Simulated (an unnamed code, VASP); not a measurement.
## ZrS2 in VASP and in the unnamed code

```xyz
6
Lattice="6.1124 0.0000 0.0000 0.0000 6.1124 0.0000 0.0000 0.0000 3.7422" Properties=species:S:1:pos:R:3 pbc="T T T"
Zr    0.0000    0.0000    0.0000
Zr    3.0562    3.0562    1.8711
S     1.8488    1.8488    0.0000
S     1.2074    4.9050    1.8711
S     4.9050    1.2074    1.8711
S     4.2636    4.2636    0.0000
```

Alike in both runs: task single point; functional HSE06; k mesh 2 × 2 × 4; occupations gaussian, width 0.001 eV; no spin polarisation.

|  | VASP | unnamed code |
| --- | --- | --- |
| version | VASP 6.6.1 | unnamed code |
| potentials or method | VASP PAW PBE potentials, release 64 (Zr_sv, S) | plane waves |
| plane-wave cutoff (eV) | 400 | 420 |
| valence electrons in the cell | 48 | 48 |

```csv
,VASP,unnamed code,unnamed code less VASP
gap on the k mesh at the Fermi level (eV),1.18,1.18,-0.005
pressure (GPa),-0.7,-0.6,+0.13
"traceless stress, the component that is largest in VASP (GPa)",-0.07,-0.09,-0.018
rms of the force components (eV/Å),0.051,0.054,+0.0025
```

Atom by atom the forces differ by 0.003 eV/Å (rms over components). The unnamed code's warnings: stress exchange threshold loose, stress scf threshold loose.

The k mesh is coarse, so the values compare programs but aren't converged.

Cost of the runs:

|  | VASP | unnamed code |
| --- | --- | --- |
| wall time | not given | 17 s |
| run on | 1 core | 4 threads |
| processor | Intel Xeon 8259CL | Arm Neoverse V1 |
| launch command | `mpirun -np 1 vasp_std > vasp.out` | `dft run input.yaml --threads 4 --pin off --max-ram 4608MiB --backend cpu --events-out ev --progress --plain --runs-dir out` |

Each run was timed once on a shared host, so it is rough. A time includes anything else that the run computed. The unnamed code was a development build.
